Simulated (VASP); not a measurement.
# Sn (I4_1/amd) in VASP: further runs

Runs on Sn. Level: r2SCAN. Tasks: single point.

Program: VASP 6.6.1. These are calculated values, not measurements. Logs are shortened: lines on timing, memory, paths and dates and some standing lists are left out, and cuts for length are marked.

### 1 The cell of the first run

Symmetry: I4_1/amd, No. 141, tetragonal system. The conventional cell has a = 4.590 Å, b = 4.590 Å, c = 5.972 Å, α = 90.00°, β = 90.00°, γ = 90.00°. Sn (site symmetry -4m2) has 4 Sn at 2.74 Å within 3.6 Å.

### 2 Single point, r2SCAN (strain +0.000 along x and y, -0.080 along z)

POSCAR reads:

```
Sn
1.0
    0.0000000000      3.2456000000      2.9859520000
    3.2456000000      0.0000000000      2.9859520000
    3.2456000000      3.2456000000      0.0000000000
Sn
2
Direct
    0.5000000000      0.5000000000      0.5000000000
    0.7500000000      0.7500000000      0.7500000000
```

INCAR.step1 reads:

```
SYSTEM = Sn
  PREC = Accurate
  ENCUT = 550
  ISMEAR = 0
  SIGMA = 0.15
  LREAL = .FALSE.
  LASPH = .TRUE.
  NELM = 120
  NBANDS = 21
  GGA = PE
  ALGO = Normal
  EDIFF = 1E-5
  LWAVE = .TRUE.
  LCHARG = .FALSE.
  GGA_COMPAT = .FALSE.
```

INCAR.step2 reads:

```
SYSTEM = Sn
  PREC = Accurate
  ENCUT = 550
  EDIFF = 1E-6
  ISMEAR = 0
  SIGMA = 0.15
  LREAL = .FALSE.
  LASPH = .TRUE.
  NELM = 120
  ALGO = Normal
  ISIF = 2
  LWAVE = .FALSE.
  LCHARG = .FALSE.
  METAGGA = R2SCAN
  LMIXTAU = .TRUE.
  NBANDS = 21
  ISTART = 1
  GGA_COMPAT = .FALSE.
```

KPOINTS reads:

```
regular mesh
0
G
  12 12 12
  0 0 0
```

Potentials or basis: VASP PAW PBE potentials, release 64 (Sn_d).

Run with:

```sh
$ cat potpaw_PBE.64/Sn_d/POTCAR > POTCAR
$ cp INCAR.step1 INCAR
$ mpirun -np 1 vasp_std > vasp.out
$ cp INCAR.step2 INCAR
$ mpirun -np 1 vasp_std > vasp.out
```

OUTCAR:

```text
SYSTEM = Sn
   PREC = Accurate
   ENCUT = 550
   EDIFF = 1E-6
   ISMEAR = 0
   LREAL = .FALSE.
   LASPH = .TRUE.
   NELM = 120
   ISIF = 2
   METAGGA = R2SCAN
   ISTART = 1

 ion  position               nearest neighbor table
   1  0.500  0.500  0.500-   2 2.74   2 2.74   2 2.74   2 2.74
   2  0.750  0.750  0.750-   1 2.74   1 2.74   1 2.74   1 2.74

  LATTYP: Found a body centered tetragonal cell.
 ALAT       =     4.5899715380
 C/A-ratio  =     1.3010764774

  Lattice vectors:

 A1 = (   0.0000000000,  -3.2456000000,  -2.9859520000)
 A2 = (   0.0000000000,   3.2456000000,  -2.9859520000)
 A3 = (   3.2456000000,   0.0000000000,   2.9859520000)

Analysis of symmetry for initial positions (statically):
=====================================================================
 Subroutine PRICEL returns:
 Original cell was already a primitive cell.

 Routine SETGRP: Setting up the symmetry group for a
 body centered tetragonal supercell.

 Subroutine GETGRP returns: Found 16 space group operations
 (whereof  8 operations were pure point group operations)
 out of a pool of 16 trial point group operations.

The static configuration has the point symmetry D_2d.
 The point group associated with its full space group is D_4h.

Analysis of symmetry for dynamics (positions and initial velocities):
=====================================================================
 Subroutine PRICEL returns:
 Original cell was already a primitive cell.

 Routine SETGRP: Setting up the symmetry group for a
 body centered tetragonal supercell.

 Subroutine GETGRP returns: Found 16 space group operations
 (whereof  8 operations were pure point group operations)
 out of a pool of 16 trial point group operations.

The dynamic configuration has the point symmetry D_2d.
 The point group associated with its full space group is D_4h.

 Subroutine INISYM returns: Found 16 space group operations
 (whereof  8 operations are pure point group operations),
 and found     1 'primitive' translations

----------------------------------------------------------------------------------------

                                     Primitive cell

  volume of cell :      62.9076

  direct lattice vectors                    reciprocal lattice vectors
     0.000000000  3.245600000  2.985952000    -0.154054720  0.154054720  0.167450783
     3.245600000  0.000000000  2.985952000     0.154054720 -0.154054720  0.167450783
     3.245600000  3.245600000  0.000000000     0.154054720  0.154054720 -0.167450783

  length of vectors
     4.410195994  4.410195994  4.589971538     0.274782602  0.274782602  0.274782602

  position of ions in fractional coordinates (direct lattice)
     0.500000000  0.500000000  0.500000000
     0.750000000  0.750000000  0.750000000

  ion indices of the primitive-cell ions
   primitive index   ion index
                 1           1
                 2           2

----------------------------------------------------------------------------------------

 KPOINTS: regular mesh

Automatic generation of k-mesh.
 Grid dimensions read from file:
 generate k-points for:   12   12   12

 Generating k-lattice:

  Cartesian coordinates                     Fractional coordinates (reciprocal lattice)
    -0.012837893  0.012837893  0.013954232     0.083333333  0.000000000  0.000000000
     0.012837893 -0.012837893  0.013954232     0.000000000  0.083333333  0.000000000
     0.012837893  0.012837893 -0.013954232     0.000000000  0.000000000  0.083333333

  Length of vectors
     0.022898550  0.022898550  0.022898550

  Shift w.r.t. Gamma in fractional coordinates (k-lattice)
     0.000000000  0.000000000  0.000000000

 Subroutine IBZKPT returns following result:
 ===========================================

 Found    163 irreducible k-points:

 Following reciprocal coordinates:
            Coordinates               Weight
  0.000000  0.000000  0.000000      1.000000
  0.083333 -0.000000  0.000000      8.000000
  0.166667 -0.000000  0.000000      8.000000
  0.250000 -0.000000  0.000000      8.000000
  0.333333 -0.000000  0.000000      8.000000
  0.416667 -0.000000  0.000000      8.000000
[... 16 lines left out ...]
  0.500000  0.166667  0.000000      8.000000
 -0.416667  0.166667  0.000000      8.000000
 [... further k-points ...]
   k-points           NKPTS =    163   k-points in BZ     NKDIM =    163   number of bands    NBANDS=     21
   number of dos      NEDOS =    301   number of ions     NIONS =      2
   total plane-waves  NPLWV =  46656
   dimension x,y,z NGX =    36 NGY =   36 NGZ =   36
   dimension x,y,z NGXF=    72 NGYF=   72 NGZF=   72
   ions per type =               2
   NGX,Y,Z   is equivalent  to a cutoff of  13.57, 13.57, 13.04 a.u.
   NGXF,Y,Z  is equivalent  to a cutoff of  27.14, 27.14, 26.08 a.u.
 SYSTEM =  Sn
   PREC   = accura    normal or accurate (medium, high low for compatibility)
   ISTART =      1    job   : 0-new  1-cont  2-samecut
   ICHARG =      0    charge: 1-file 2-atom 10-const
   ISPIN  =      1    spin polarized calculation?
   LNONCOLLINEAR =      F non collinear calculations
   LSORBIT =      F    spin-orbit coupling
   LASPH  =      T    aspherical Exc in radial PAW
   ENCUT  =  550.0 eV  40.42 Ry    6.36 a.u.   8.43  8.43  8.78*2*pi/ulx,y,z
   NELM   =    120;   NELMIN=  2; NELMDL=  0     # of ELM steps
   EDIFF  = 0.1E-05   stopping-criterion for ELM
   LREAL  =      F    real-space projection
   EDIFFG = 0.1E-04   stopping-criterion for IOM
   NSW    =      0    number of steps for IOM
   IBRION =     -1    ionic relax: 0-MD 1-quasi-New 2-CG
   NFREE  =      0    steps in history (QN), initial steepest desc. (CG)
   ISIF   =      2    stress and relaxation
   ISYM   =      2    0-nonsym 1-usesym 2-fastsym
   POTIM  = 0.5000    time-step for ionic-motion
   TEBEG  =    0.0;   TEEND  =   0.0 temperature during run
   PSTRESS=    0.0 pullay stress
   NELECT =      28.0000    total number of electrons
   NUPDOWN=      -1.0000    fix difference up-down
   EMIN   =  10.00;   EMAX   =-10.00  energy-range for DOS
   EFERMI =   0.00;   METHOD = LEGACY
   ISMEAR =     0;   SIGMA  =   0.15  broadening in eV -4-tet -1-fermi 0-gaus
   EFERMI_NEDOS =   21; number of points for ismear=-14 and -15
   IALGO  =     38    algorithm
   IMIX   =      4    mixing-type and parameters
[... 9 lines left out ...]
   IVDW    =     0    specifies the selected vdW correction
   LEPSILON=     F    determine dielectric tensor
   LRPA    =     F    only Hartree local field effects (RPA)
 non-spin polarized calculation
 Gauss-broadening in eV      SIGMA  =   0.15
  energy-cutoff  :      550.00
  volume of cell :       62.91
 maximum number of plane-waves:      1863
 NGX is ok and might be reduce to    36

 number of electron      28.0000001 magnetization

 Free energy of the ion-electron system (eV)
  ---------------------------------------------------
  ext. energy  EPLUGINS =         0.00000000
  ---------------------------------------------------
  free energy    TOTEN  =       -49.31795949 eV

  energy without entropy =      -49.31708599  energy(sigma->0) =      -49.31752274

 E-fermi :   6.6449     XC(G=0):  -9.9982

 val. band max:        6.5500470871   @ k =   0.0833  -0.0000   0.0000
 cond. band min:       6.6933602833   @ k =   0.4167   0.4167   0.0000
 fundamental gap:      0.1433131962
 Fermi energy:         6.6449313415

 k-point     1 :       0.0000    0.0000    0.0000
  band No.  band energies     occupation
      1     -16.1202      2.00000
      2     -16.0688      2.00000
      3     -16.0688      2.00000
      4     -16.0205      2.00000
      5     -15.9938      2.00000
      6     -15.6327      2.00000
[... 13 lines left out ...]
     20      14.2648      0.00000
     21      14.8568      0.00000

 k-point     2 :       0.0833   -0.0000    0.0000
  band No.  band energies     occupation
      1     -16.1224      2.00000
      2     -16.0775      2.00000
      3     -16.0729      2.00000
      4     -16.0079      2.00000
      5     -15.9836      2.00000
      6     -15.6442      2.00000
[... 13 lines left out ...]
     20      13.7776      0.00000
     21      14.2864      0.00000

 k-point     3 :       0.1667   -0.0000    0.0000
  band No.  band energies     occupation
      1     -16.1300      2.00000
      2     -16.0908      2.00000
      3     -16.0763      2.00000
      4     -15.9843      2.00000
      5     -15.9624      2.00000
      6     -15.6649      2.00000
[... 13 lines left out ...]
     20      13.4659      0.00000
     21      14.0387      0.00000

 k-point     4 :       0.2500   -0.0000    0.0000
  band No.  band energies     occupation
      1     -16.1406      2.00000
      2     -16.1002      2.00000
      3     -16.0734      2.00000
      4     -15.9615      2.00000
      5     -15.9417      2.00000
      6     -15.6839      2.00000
[... 13 lines left out ...]
     20      13.6881      0.00000
     21      14.2065      0.00000

 k-point     5 :       0.3333   -0.0000    0.0000
  band No.  band energies     occupation
      1     -16.1496      2.00000
      2     -16.1050      2.00000
      3     -16.0677      2.00000
      4     -15.9449      2.00000
      5     -15.9268      2.00000
      6     -15.6978      2.00000
[... 13 lines left out ...]
     20      14.4513      0.00000
     21      14.4939      0.00000

 k-point     6 :       0.4167   -0.0000    0.0000
  band No.  band energies     occupation
      1     -16.1552      2.00000
      2     -16.1066      2.00000
      3     -16.0627      2.00000
      4     -15.9359      2.00000
      5     -15.9188      2.00000
      6     -15.7057      2.00000
[... 13 lines left out ...]
     20      15.4330      0.00000
     21      15.5544      0.00000

 k-point     7 :       0.5000   -0.0000    0.0000
  band No.  band energies     occupation
      1     -16.1570      2.00000
      2     -16.1069      2.00000
      3     -16.0607      2.00000
      4     -15.9332      2.00000
      5     -15.9164      2.00000
      6     -15.7082      2.00000
[... 13 lines left out ...]
     20      16.3706      0.00000
     21      16.3883      0.00000
[... 291 lines left out ...]
      1     -16.1157      2.00000
      2     -16.0905      2.00000
      3     -16.0750      2.00000
      4     -15.9688      2.00000
      5     -15.9283      2.00000
      6     -15.7066      2.00000
[... 13 lines left out ...]
     20      14.7554      0.00000
     21      14.8132      0.00000

 k-point    21 :       0.3333    0.1667    0.0000
  band No.  band energies     occupation
      1     -16.1360      2.00000
      2     -16.0987      2.00000
      3     -16.0524      2.00000
      4     -15.9462      2.00000
      5     -15.9086      2.00000
      6     -15.7247      2.00000
[... 13 lines left out ...]
     20      14.9227      0.00000
     21      15.4044      0.00000

 k-point    22 :       0.4167    0.1667    0.0000
  band No.  band energies     occupation
      1     -16.1552      2.00000
      2     -16.1058      2.00000
      3     -16.0296      2.00000
      4     -15.9249      2.00000
      5     -15.8991      2.00000
      6     -15.7278      2.00000
[... 13 lines left out ...]
     20      16.1359      0.00000
     21      16.3675      0.00000

 k-point    23 :       0.5000    0.1667    0.0000
  band No.  band energies     occupation
      1     -16.1696      2.00000
      2     -16.1122      2.00000
      3     -16.0144      2.00000
      4     -15.9067      2.00000
      5     -15.9009      2.00000
      6     -15.7154      2.00000
[... 13 lines left out ...]
     20      16.3693      0.00000
     21      16.3694      0.00000

 k-point    24 :      -0.4167    0.1667    0.0000
  band No.  band energies     occupation
      1     -16.1772      2.00000
      2     -16.1176      2.00000
      3     -16.0133      2.00000
      4     -15.9085      2.00000
      5     -15.8940      2.00000
      6     -15.7153      2.00000
[... 13 lines left out ...]
     20      15.0461      0.00000
     21      15.6544      0.00000

 [... further k-points ...]

------------------------ aborting loop because EDIFF is reached ----------------------------------------

  FORCE on cell =-STRESS in cart. coord.  units (eV):
  Direction    XX          YY          ZZ          XY          YZ          ZX
  --------------------------------------------------------------------------------------
  -------------------------------------------------------------------------------------
  Total        2.2714081      2.2714081      3.2081969      0.0000000      0.0000000      0.0000000
  in kB       57.8499449     57.8499449     81.7087931      0.0000000      0.0000000      0.0000000
  external PRESSURE =      65.8028943 kB  Pullay stress =       0.0000000 kB

 VOLUME and BASIS-vectors are now :
 -----------------------------------------------------------------------------
  energy-cutoff  :      550.00
  volume of cell :       62.91
      direct lattice vectors                 reciprocal lattice vectors
     0.000000000  3.245600000  2.985952000    -0.154054720  0.154054720  0.167450783
     3.245600000  0.000000000  2.985952000     0.154054720 -0.154054720  0.167450783
     3.245600000  3.245600000  0.000000000     0.154054720  0.154054720 -0.167450783

 POSITION                                       TOTAL-FORCE (eV/Angst)
 -----------------------------------------------------------------------------------
      3.24560      3.24560      2.98595        -0.000000     -0.000000      0.000000
      4.86840      4.86840      4.47893         0.000000      0.000000     -0.000000
 -----------------------------------------------------------------------------------
    total drift:                                0.000000      0.000000      0.000000

  FREE ENERGIE OF THE ION-ELECTRON SYSTEM (eV)
  ---------------------------------------------------
  free  energy   TOTEN  =       -49.3179594915 eV

  energy  without entropy=      -49.3170859934  energy(sigma->0) =      -49.31752274
```

Run time: 20 min. Hardware: 1 thread of Oxide Virtual Turin-like, shared host; peak memory 0.3 GiB.

Results:

- Free energy: -49.3180 eV
- Pressure: 6.6 GPa
- Band gap on the k mesh: zero (bands 14 and 15 overlap by 0.04 eV)

Levels at points of the mesh, in eV from the Fermi level:
| k point | band 11 | band 12 | band 13 | band 14 | band 15 | band 16 | band 17 | band 18 |
| --- | --- | --- | --- | --- | --- | --- | --- | --- |
| (0.00, 0.00, 0.00) | -11.86 | -0.32 | -0.32 | 0.09 | 0.25 | 1.86 | 2.24 | 2.24 |
| (0.50, 0.00, 0.00) | -9.95 | -7.09 | -1.85 | -1.22 | 0.09 | 3.04 | 3.60 | 5.84 |
| (0.50, 0.50, 0.00) | -8.06 | -8.06 | -3.43 | -3.43 | 0.30 | 0.30 | 8.60 | 8.60 |
| (0.50, 0.00, 0.50) | -8.42 | -8.42 | -2.91 | -2.91 | 0.90 | 0.90 | 8.20 | 8.20 |

Caveat: the cell differs from its parent crystal (strain +0.000 along x and y, -0.080 along z); the cell stands under pressure; the PAW data sets were made with another functional, which shifts forces and pressure a little; spin-orbit coupling is left out, which moves the levels of the heavy elements.

### 3 Single point, r2SCAN (strain +0.000 along x and y, -0.040 along z)

POSCAR reads:

```
Sn
1.0
    0.0000000000      3.2456000000      3.1157760000
    3.2456000000      0.0000000000      3.1157760000
    3.2456000000      3.2456000000      0.0000000000
Sn
2
Direct
    0.5000000000      0.5000000000      0.5000000000
    0.7500000000      0.7500000000      0.7500000000
```

INCAR.step1 reads:

```
SYSTEM = Sn
PREC = Accurate ; ENCUT = 550
ISMEAR = 0 ; SIGMA = 0.15
LREAL = .False. ; LASPH = .True.
NELM = 120 ; NBANDS = 21
GGA = PE ; ALGO = Normal
EDIFF = 1E-5 ; LWAVE = .True.
LCHARG = .False. ; GGA_COMPAT = .False.
```

INCAR.step2 reads:

```
SYSTEM = Sn
PREC = Accurate ; ENCUT = 550
EDIFF = 1E-6 ; ISMEAR = 0
SIGMA = 0.15 ; LREAL = .False.
LASPH = .True. ; NELM = 120
ALGO = Normal ; ISIF = 2
LWAVE = .False. ; LCHARG = .False.
METAGGA = R2SCAN ; LMIXTAU = .True.
NBANDS = 21 ; ISTART = 1
GGA_COMPAT = .False.
```

KPOINTS reads:

```
regular mesh
0
Gamma
  12 12 12
  0 0 0
```

Potentials or basis: VASP PAW PBE potentials, release 64 (Sn_d).

Run with:

```sh
$ cat potpaw_PBE.64/Sn_d/POTCAR > POTCAR
$ cp INCAR.step1 INCAR
$ mpirun -np 1 vasp_std > vasp.out
$ cp INCAR.step2 INCAR
$ mpirun -np 1 vasp_std > vasp.out
```

Run time: 18 min. Hardware: 1 thread of Oxide Virtual Turin-like, shared host; peak memory 0.31 GiB.

Results (log left out):

| Quantity | Value |
| --- | --- |
| Free energy | -49.4292 eV |
| Pressure | 3.8 GPa |

Stress tensor (GPa, compression positive):
```
3.39 0.00 0.00
0.00 3.39 0.00
0.00 0.00 4.74
```

Levels at points of the mesh, in eV from the Fermi level:
| k point | band 12 | band 13 | band 14 | band 15 | band 16 | band 17 |
| --- | --- | --- | --- | --- | --- | --- |
| (0.00, 0.00, 0.00) | -0.18 | -0.18 | -0.16 | 0.11 | 2.02 | 2.20 |
| (0.50, 0.00, 0.00) | -6.85 | -1.58 | -1.27 | 0.12 | 3.19 | 3.42 |
| (0.50, 0.50, 0.00) | -7.98 | -3.06 | -3.06 | 0.60 | 0.60 | 8.36 |
| (0.50, 0.00, 0.50) | -8.15 | -2.82 | -2.82 | 0.88 | 0.88 | 8.24 |

Caveat: the cell differs from its parent crystal (strain +0.000 along x and y, -0.040 along z); the cell stands under pressure; the PAW data sets were made with another functional, which shifts forces and pressure a little; spin-orbit coupling is left out, which moves the levels of the heavy elements.

### 4 Single point, r2SCAN (strain +0.080 along x and y, -0.080 along z)

POSCAR reads:

```
Sn
1.0
    0.0000000000      3.5052480000      2.9859520000
    3.5052480000      0.0000000000      2.9859520000
    3.5052480000      3.5052480000      0.0000000000
Sn
2
Direct
    0.5000000000      0.5000000000      0.5000000000
    0.7500000000      0.7500000000      0.7500000000
```

INCAR.step1 reads:

```
PREC = Accurate
ENCUT = 550
ISMEAR = 0
SIGMA = 0.15
LREAL = F
LASPH = T
NELM = 120
NBANDS = 21
GGA = PE
ALGO = Normal
EDIFF = 1E-5
LWAVE = T
LCHARG = F
GGA_COMPAT = F
```

INCAR.step2 reads:

```
PREC = Accurate
ENCUT = 550
EDIFF = 1E-6
ISMEAR = 0
SIGMA = 0.15
LREAL = F
LASPH = T
NELM = 120
ALGO = Normal
ISIF = 2
LWAVE = F
LCHARG = F
METAGGA = R2SCAN
LMIXTAU = T
NBANDS = 21
ISTART = 1
GGA_COMPAT = F
```

KPOINTS reads:

```
regular mesh
0
Gamma
  12 12 12
```

Run with:

```sh
$ cat potpaw_PBE.64/Sn_d/POTCAR > POTCAR
$ cp INCAR.step1 INCAR
$ mpirun -np 1 vasp_std > vasp.out
$ cp INCAR.step2 INCAR
$ mpirun -np 1 vasp_std > vasp.out
```

Run time: 15 min. Hardware: 1 thread of Oxide Virtual Turin-like, shared host; peak memory 0.34 GiB.

Results (log left out):

* Free energy: -49.3745 eV
* Pressure: -1.6 GPa
* Band gap on the k mesh: zero (bands 14 and 15 overlap by 0.45 eV)

Stress tensor (GPa, compression positive):
```
-2.95  0.00  0.00
 0.00 -2.95  0.00
 0.00  0.00  1.08
```

Levels at points of the mesh, in eV from the Fermi level:
```
           k point  band 11  band 12  band 13  band 14  band 15  band 16  band 17  band 18
(0.00, 0.00, 0.00)   -10.58    -1.00    -0.27    -0.27     0.64     1.86     2.59     2.59
(0.50, 0.00, 0.00)    -9.00    -6.28    -1.59    -0.64    -0.23     3.07     3.86     6.26
(0.50, 0.50, 0.00)    -7.23    -7.23    -2.90    -2.90     0.44     0.44     7.78     7.78
(0.50, 0.00, 0.50)    -7.73    -7.73    -2.05    -2.05     1.38     1.38     6.87     6.87
```

Caveat: the cell differs from its parent crystal (strain +0.080 along x and y, -0.080 along z); the PAW data sets were made with another functional, which shifts forces and pressure a little; spin-orbit coupling is left out, which moves the levels of the heavy elements.

### 5 Overview

| cell | gap on the mesh (eV) | pressure (GPa) |
| --- | --- | --- |
| a = 4.410, b = 4.410, c = 4.590 Å, angles 58.6, 58.6, 62.7°, 2 atoms | none | 6.6 |
| a = 4.499, b = 4.499, c = 4.590 Å, angles 59.3, 59.3, 61.3°, 2 atoms | - | 3.8 |
| a = 4.605, b = 4.605, c = 4.957 Å, angles 57.4, 57.4, 65.1°, 2 atoms | none | -1.6 |

Alike in all rows: task single point; level r2SCAN; potentials or basis VASP PAW PBE potentials, release 64 (Sn_d); no spin polarisation; k mesh 12 × 12 × 12; cutoff (eV) 550; smearing gaussian 0.15 eV.

Caveats: the PAW data sets were made with another functional, which shifts forces and pressure a little; spin-orbit coupling is left out, which moves the levels of the heavy elements; the cell stands under pressure (at least some runs).

Total energies depend on the potentials used, so only differences within one code and one set of settings carry meaning.

The gap in the log of VASP goes by the Fermi energy; the results here count the filled bands.